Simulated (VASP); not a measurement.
**Re: single point with RPBE**

Crystal: Re.

```
Re
1.0
    -1.87287    1.53883    1.37279
     1.53883   -1.87287    1.37279
     3.46851    3.46851   -1.98459
Re
2
Direct
  0.95836 0.04164 0.00000
  0.79164 0.20836 0.50000
```

```yaml
Program: VASP 6.6.1
Task: single point
Functional: RPBE
Potentials_or_basis: VASP PAW PBE potentials, release 64 (Re)
Cutoff: 520 eV
k_mesh: 13 × 13 × 9
Occupations: fermi-dirac, width 0.1 eV
Spin: no spin polarisation
Dipole_correction: no
Further_INCAR_settings: ALGO = Normal; EDIFF = 1e-06; NBANDS = 14; ISYM = 0
```

| Property | Result |
| --- | --- |
| Pressure | -0.7 GPa |
| Band gap on the k mesh | zero (bands 7 and 8 overlap by 2.91 eV) |

Stress tensor (GPa, compression positive):
```
-0.74 -0.11 -0.02
-0.11 -0.74 -0.02
-0.02 -0.02 -0.64
```

Levels at points of the mesh, in eV from the Fermi level:
| k point | band 5 | band 6 | band 7 | band 8 | band 9 | band 10 |
| --- | --- | --- | --- | --- | --- | --- |
| (0.00, 0.00, 0.00) | -1.51 | -0.71 | -0.71 | 0.18 | 0.19 | 0.55 |

Run time: 4.3 min on 1 thread of Intel(R) Xeon(R) Platinum 8488C (Sapphire Rapids), with other jobs on the host, peak memory 0.4 GiB.

Caveat: the PAW data sets were made with another functional, which shifts forces and pressure a little; spin-orbit coupling is left out, which moves the levels of the heavy elements.
